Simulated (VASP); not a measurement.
A run of VASP 6.6.1 is set up as follows.

Contents of INCAR:

```
  PREC = Accurate
  ENCUT = 520
  EDIFF = 1E-7
  ISMEAR = 0
  SIGMA = 0.02
  LREAL = False
  LASPH = True
  ALGO = Normal
  NELM = 100
  ISIF = 2
  LWAVE = False
  LCHARG = False
  IVDW = 2
```

File KPOINTS:

```
k-points
0
Gamma
  6 6 3
```

POSCAR

```
TiSe2
1.0
    3.5360000000      0.0000000000      0.0000000000
   -1.7680000000      3.0622658278      0.0000000000
    0.0000000000      0.0000000000      6.0040000000
Se Ti
2 1
Direct
    0.6666666667      0.3333333333      0.7448000000
    0.3333333333      0.6666666667      0.2552000000
    0.0000000000      0.0000000000      0.0000000000
```

Potentials or basis: VASP PAW PBE potentials, release 64 (Se, Ti_sv).

Run with:

```bash
$ cat potpaw_PBE.64/Se/POTCAR potpaw_PBE.64/Ti_sv/POTCAR > POTCAR
$ mpirun -np 1 vasp_std > vasp.out
```

**Question.** What does it give for the Hirshfeld charges?

**Answer.** Se -0.16; Ti +0.32 e.

**Question.** What does it give for the largest force?

**Answer.** 0.185 eV/Å.

**Question.** Estimate the band gap on the k mesh.

**Answer.** Zero (bands 12 and 13 overlap by 0.50 eV).

**Question.** What does it give for the pressure?

**Answer.** -0.4 GPa.

Stress tensor (GPa, compression positive):
```
-0.75  0.00  0.00
 0.00 -0.75  0.00
 0.00  0.00  0.31
```

The VASP run behind this (3 atoms in its input) took 20 s of wall time on one MPI rank of AMD EPYC 9R45 (Zen 5). The host was shared with other jobs.
